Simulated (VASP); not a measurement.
# SnH2 (Fm-3m) in VASP: further runs, part 2 of 2

VASP 6.6.1. The steps go on from the part before.

## Step 3: Relaxation of cell and atoms, PBE

This run uses another cell than the first one, of 6.59 Å³/atom.

File INCAR:

```
SYSTEM = SnH2
  PREC = Accurate
  ENCUT = 500
  EDIFF = 1E-7
  ISMEAR = -1
  SIGMA = 0.02
  LREAL = .FALSE.
  LASPH = .TRUE.
  NELM = 120
  ALGO = Normal
  ISIF = 3
  LWAVE = .FALSE.
  LCHARG = .FALSE.
  GGA = PE
  IBRION = 2
  NSW = 80
  EDIFFG = -0.005
  GGA_COMPAT = .FALSE.
  NELMIN = 4
```

File KPOINTS:

```
regular mesh
0
G
  10 10 10
  0 0 0
```

File POSCAR:

```
SnH2
1.0
    0.0000000000      2.1461958874      2.1461958874
    2.1461958874      0.0000000000      2.1461958874
    2.1461958874      2.1461958874      0.0000000000
Sn H
1 2
Direct
    0.0000000000      0.0000000000      0.0000000000
    0.2500000000      0.2500000000      0.2500000000
    0.7500000000      0.7500000000      0.7500000000
```

Potentials or basis: VASP PAW PBE potentials, release 64 (Sn_d, H).

Command:

```console
$ cat potpaw_PBE.64/Sn_d/POTCAR potpaw_PBE.64/H/POTCAR > POTCAR
$ mpirun -np 1 vasp_std > vasp.out
```

OUTCAR:

```text
SYSTEM = SnH2
   PREC = Accurate
   ENCUT = 500
   EDIFF = 1E-7
   ISMEAR = -1
   LREAL = .FALSE.
   LASPH = .TRUE.
   NELM = 120
   ISIF = 3
   GGA = PE
   IBRION = 2
   NSW = 80
   EDIFFG = -0.005
   NELMIN = 4

 ion  position               nearest neighbor table
   1  0.000  0.000  0.000-   2 1.86   3 1.86   3 1.86   3 1.86   3 1.86   2 1.86   2 1.86   2 1.86

   2  0.250  0.250  0.250-   1 1.86   1 1.86   1 1.86   1 1.86
   3  0.750  0.750  0.750-   1 1.86   1 1.86   1 1.86   1 1.86

  LATTYP: Found a face centered cubic cell.
 ALAT       =     4.2923917748

  Lattice vectors:

 A1 = (   0.0000000000,   2.1461958874,   2.1461958874)
 A2 = (   2.1461958874,   0.0000000000,   2.1461958874)
 A3 = (   2.1461958874,   2.1461958874,   0.0000000000)

Analysis of symmetry for initial positions (statically):
=====================================================================
 Subroutine PRICEL returns:
 Original cell was already a primitive cell.

 Routine SETGRP: Setting up the symmetry group for a
 face centered cubic supercell.

 Subroutine GETGRP returns: Found 48 space group operations
 (whereof 48 operations were pure point group operations)
 out of a pool of 48 trial point group operations.

The static configuration has the point symmetry O_h .

Analysis of symmetry for dynamics (positions and initial velocities):
=====================================================================
 Subroutine PRICEL returns:
 Original cell was already a primitive cell.

 Routine SETGRP: Setting up the symmetry group for a
 face centered cubic supercell.

 Subroutine GETGRP returns: Found 48 space group operations
 (whereof 48 operations were pure point group operations)
 out of a pool of 48 trial point group operations.

The dynamic configuration has the point symmetry O_h .

 Subroutine INISYM returns: Found 48 space group operations
 (whereof 48 operations are pure point group operations),
 and found     1 'primitive' translations

----------------------------------------------------------------------------------------

                                     Primitive cell

  volume of cell :      19.7714

  direct lattice vectors                    reciprocal lattice vectors
     0.000000000  2.146195887  2.146195887    -0.232970347  0.232970347  0.232970347
     2.146195887  0.000000000  2.146195887     0.232970347 -0.232970347  0.232970347
     2.146195887  2.146195887  0.000000000     0.232970347  0.232970347 -0.232970347

  length of vectors
     3.035179331  3.035179331  3.035179331     0.403516477  0.403516477  0.403516477

  position of ions in fractional coordinates (direct lattice)
     0.000000000  0.000000000  0.000000000
     0.250000000  0.250000000  0.250000000
     0.750000000  0.750000000  0.750000000

  ion indices of the primitive-cell ions
   primitive index   ion index
                 1           1
                 2           2
                 3           3

----------------------------------------------------------------------------------------

 KPOINTS: regular mesh

Automatic generation of k-mesh.
 Grid dimensions read from file:
 generate k-points for:   10   10   10

 Generating k-lattice:

  Cartesian coordinates                     Fractional coordinates (reciprocal lattice)
    -0.023297035  0.023297035  0.023297035     0.100000000  0.000000000  0.000000000
     0.023297035 -0.023297035  0.023297035     0.000000000  0.100000000  0.000000000
     0.023297035  0.023297035 -0.023297035     0.000000000  0.000000000  0.100000000

  Length of vectors
     0.040351648  0.040351648  0.040351648

  Shift w.r.t. Gamma in fractional coordinates (k-lattice)
     0.000000000  0.000000000  0.000000000

 Subroutine IBZKPT returns following result:
 ===========================================

 Found     47 irreducible k-points:

 Following reciprocal coordinates:
            Coordinates               Weight
  0.000000  0.000000  0.000000      1.000000
  0.100000  0.000000  0.000000      8.000000
  0.200000  0.000000  0.000000      8.000000
  0.300000  0.000000  0.000000      8.000000
  0.400000  0.000000  0.000000      8.000000
  0.500000  0.000000  0.000000      4.000000
[... 16 lines left out ...]
  0.300000  0.300000  0.000000      6.000000
  0.400000  0.300000  0.000000     24.000000
 [... further k-points ...]
   k-points           NKPTS =     47   k-points in BZ     NKDIM =     47   number of bands    NBANDS=     12
   number of dos      NEDOS =    301   number of ions     NIONS =      3
   total plane-waves  NPLWV =  13824
   dimension x,y,z NGX =    24 NGY =   24 NGZ =   24
   dimension x,y,z NGXF=    48 NGYF=   48 NGZF=   48
   ions per type =               1   2
   NGX,Y,Z   is equivalent  to a cutoff of  13.15, 13.15, 13.15 a.u.
   NGXF,Y,Z  is equivalent  to a cutoff of  26.29, 26.29, 26.29 a.u.
 SYSTEM =  SnH2
   PREC   = accura    normal or accurate (medium, high low for compatibility)
   ISTART =      0    job   : 0-new  1-cont  2-samecut
   ICHARG =      2    charge: 1-file 2-atom 10-const
   ISPIN  =      1    spin polarized calculation?
   LNONCOLLINEAR =      F non collinear calculations
   LSORBIT =      F    spin-orbit coupling
   LASPH  =      T    aspherical Exc in radial PAW
   ENCUT  =  500.0 eV  36.75 Ry    6.06 a.u.   5.53  5.53  5.53*2*pi/ulx,y,z
   NELM   =    120;   NELMIN=  4; NELMDL= -5     # of ELM steps
   EDIFF  = 0.1E-06   stopping-criterion for ELM
   LREAL  =      F    real-space projection
   EDIFFG = -.5E-02   stopping-criterion for IOM
   NSW    =     80    number of steps for IOM
   IBRION =      2    ionic relax: 0-MD 1-quasi-New 2-CG
   NFREE  =      1    steps in history (QN), initial steepest desc. (CG)
   ISIF   =      3    stress and relaxation
   ISYM   =      2    0-nonsym 1-usesym 2-fastsym
   POTIM  = 0.5000    time-step for ionic-motion
   TEBEG  =    0.0;   TEEND  =   0.0 temperature during run
   PSTRESS=    0.0 pullay stress
   NELECT =      16.0000    total number of electrons
   NUPDOWN=      -1.0000    fix difference up-down
   EMIN   =  10.00;   EMAX   =-10.00  energy-range for DOS
   EFERMI =   0.00;   METHOD = LEGACY
   ISMEAR =    -1;   SIGMA  =   0.02  broadening in eV -4-tet -1-fermi 0-gaus
   EFERMI_NEDOS =   21; number of points for ismear=-14 and -15
   IALGO  =     38    algorithm
   IMIX   =      4    mixing-type and parameters
     AMIX     =   0.40;   BMIX     =  1.00
     AMIX_MAG =   1.60;   BMIX_MAG =  1.00
  volume/ion in A,a.u.               =       6.59        44.47
  Fermi-wavevector in a.u.,A,eV,Ry     =   1.525582  2.882931 31.666193  2.327399
  Thomas-Fermi vector in A             =   2.633732
   LORBIT       =      0    0 simple, 1 ext, 2 COOP (PROOUT), +10 PAW based schemes
   GGA     = PE    functional components
   LHFCALC =     F    Hartree Fock is set to
   AEXX    =    0.0000 exact exchange contribution
   IVDW    =     0    specifies the selected vdW correction
   LEPSILON=     F    determine dielectric tensor
   LRPA    =     F    only Hartree local field effects (RPA)
 conjugate gradient relaxation of ions
 non-spin polarized calculation
  energy-cutoff  :      500.00
  volume of cell :       19.77
 maximum number of plane-waves:       531
 NGX is ok and might be reduce to    24

--------------------------------------- Ionic step        1  -------------------------------------------

 number of electron      16.0000007 magnetization

 Free energy of the ion-electron system (eV)
  ---------------------------------------------------
  ext. energy  EPLUGINS =         0.00000000
  ---------------------------------------------------
  free energy    TOTEN  =        -5.02323680 eV

  energy without entropy =       -5.02242904  energy(sigma->0) =       -5.02283292

 E-fermi :  14.9969     XC(G=0): -12.9223

 val. band max:       14.8132644036   @ k =   0.4000   0.2000   0.1000
 cond. band min:      15.0323092952   @ k =  -0.3000   0.3000   0.1000
 fundamental gap:      0.2190448916
 Fermi energy:        14.9968669478

 k-point     1 :       0.0000    0.0000    0.0000
  band No.  band energies     occupation
      1      -7.7654      2.00000
      2      -7.7654      2.00000
      3      -7.7654      2.00000
      4      -7.4414      2.00000
      5      -7.4414      2.00000
      6      -3.3934      2.00000
      7      12.2781      2.00000
      8      23.8438      0.00000
      9      23.8438      0.00000
     10      23.8438      0.00000
     11      25.7436      0.00000
     12      25.7436      0.00000
[... 449 lines left out ...]
  FREE ENERGIE OF THE ION-ELECTRON SYSTEM (eV)
  ---------------------------------------------------
  free  energy   TOTEN  =        -8.9504412406 eV

  energy  without entropy=       -8.9497486592  energy(sigma->0) =       -8.95009495

[... ionic steps 4 to 18 ...]

--------------------------------------- Ionic step       19  -------------------------------------------

 number of electron      16.0000000 magnetization

------------------------ aborting loop because EDIFF is reached ----------------------------------------
[... 69 lines left out ...]
--------------------------------------- Ionic step       21  -------------------------------------------

 number of electron      15.9999997 magnetization

 Free energy of the ion-electron system (eV)
  ---------------------------------------------------
  ext. energy  EPLUGINS =         0.00000000
  ---------------------------------------------------
  free energy    TOTEN  =        -8.95528588 eV

  energy without entropy =       -8.95403071  energy(sigma->0) =       -8.95465830

 E-fermi :   6.0223     XC(G=0):  -9.7042

 val. band max:        5.8370116876   @ k =  -0.4000   0.5000   0.1000
 cond. band min:       6.0372717008   @ k =  -0.3000   0.4000   0.1000
 fundamental gap:      0.2002600132
 Fermi energy:         6.0222939975

 k-point     1 :       0.0000    0.0000    0.0000
  band No.  band energies     occupation
      1     -15.8158      2.00000
      2     -15.8158      2.00000
      3     -15.8158      2.00000
      4     -15.7895      2.00000
      5     -15.7895      2.00000
      6      -5.5501      2.00000
      7       5.0118      2.00000
      8      10.5037      0.00000
      9      10.5037      0.00000
     10      10.5037      0.00000
     11      11.0825      0.00000
     12      13.9745      0.00000
[... 375 lines left out ...]
  FREE ENERGIE OF THE ION-ELECTRON SYSTEM (eV)
  ---------------------------------------------------
  free  energy   TOTEN  =        -8.9552858781 eV

  energy  without entropy=       -8.9540307138  energy(sigma->0) =       -8.95465830

 reached required accuracy - stopping structural energy minimisation
```

OSZICAR:

```text
N       E                     dE             d eps       ncg     rms          rms(c)
DAV:   1     0.825163684944E+02    0.82516E+02   -0.81327E+03  1156   0.219E+03
DAV:   2    -0.128888923187E+01   -0.83805E+02   -0.80684E+02  1212   0.353E+02
DAV:   3    -0.554212696163E+01   -0.42532E+01   -0.41508E+01  1376   0.758E+01
[... 169 lines left out ...]
DAV:   4    -0.895529042466E+01    0.31988E-04   -0.47781E-05  1188   0.963E-02    0.504E-03
DAV:   5    -0.895528664275E+01    0.37819E-05   -0.24570E-06  1324   0.150E-02    0.247E-03
DAV:   6    -0.895528589331E+01    0.74944E-06   -0.42129E-07  1156   0.105E-02    0.666E-04
DAV:   7    -0.895528578650E+01    0.10681E-06   -0.19105E-08   576   0.146E-03    0.316E-04
DAV:   8    -0.895528587815E+01   -0.91652E-07   -0.14652E-08   572   0.193E-03
  21 F= -.89552859E+01 E0= -.89546583E+01  d E =-.465045E-03
```

CONTCAR:

```text
SnH2
   1.00000000000000
    -0.0000000000000000    2.6631211837587951    2.6631211837587956
     2.6631211837587956   -0.0000000000000000    2.6631211837587956
     2.6631211837587956    2.6631211837587951   -0.0000000000000000
  Sn              H
     1     2
Direct
     0.0000000000000000    1.0000000000000000    0.0000000000000000
     0.2500000000000000    0.2500000000000000    0.2500000000000000
     0.7500000000000000    0.7500000000000000    0.7500000000000000

  0.00000000E+00  0.00000000E+00  0.00000000E+00
  0.00000000E+00  0.00000000E+00  0.00000000E+00
  0.00000000E+00  0.00000000E+00  0.00000000E+00
```

It took 1.9 min on 1 thread of Intel Xeon 8481C, shared host; peak memory 0.15 GiB.

What came out:

```
Free energy                           : -8.9553 eV
Relaxed volume                        : 12.59 Å³/atom
Relaxed cell                          : a = 3.766 Å, b = 3.766 Å, c = 3.766 Å, α = 60.00°, β = 60.00°, γ = 60.00°
Space group after relaxing (to 0.1 Å) : Fm-3m (No. 225)
Energy gained by relaxing             : 1310.7 meV/atom
Ionic steps                           : 21
Pressure after relaxing               : 0.0 GPa
Band gap on the k mesh                : zero (bands 8 and 9 overlap by 5.32 eV)
```

The path:
```csv
step,energy change (eV),largest force (eV/Å),pressure (GPa),volume (Å³)
1,0.0000,0.0000,125.32,19.77
2,-3.9302,0.0000,-0.84,38.49
3,-3.9272,0.0000,1.61,36.73
4,-3.9320,0.0000,-0.09,37.86
5,-3.9316,0.0000,0.45,37.42
6,-3.9316,0.0000,0.45,37.42
7,-3.9316,0.0000,0.44,37.43
8,-3.9316,0.0000,0.44,37.43
9,-3.9316,0.0000,0.44,37.43
10,-3.9316,0.0000,0.44,37.43
11,-3.9316,0.0000,0.44,37.43
12,-3.9316,0.0000,0.44,37.43
13,-3.9316,0.0000,0.44,37.43
14,-3.9316,0.0000,0.44,37.43
15,-3.9316,0.0000,0.43,37.43
16,-3.9316,0.0000,0.42,37.44
17,-3.9316,0.0000,0.42,37.45
18,-3.9317,0.0000,0.38,37.47
19,-3.9318,0.0000,0.33,37.51
20,-3.9319,0.0000,0.22,37.60
21,-3.9320,0.0000,0.01,37.77
```

Final structure:
```
CELL_PARAMETERS angstrom
0.00000 2.66312 2.66312
2.66312 0.00000 2.66312
2.66312 2.66312 0.00000
ATOMIC_POSITIONS crystal
Sn 0.00000 0.00000 0.00000
H 0.25000 0.25000 0.25000
H 0.75000 0.75000 0.75000
```

Caveat: the volume moved by over 15 % at a fixed basis, so the end points are rough; the structure was generated, so it needn't be the stable form of SnH2; spin-orbit coupling is left out, which moves the levels of the heavy elements.

The gap in the log of VASP goes by the Fermi energy; the results here count the filled bands.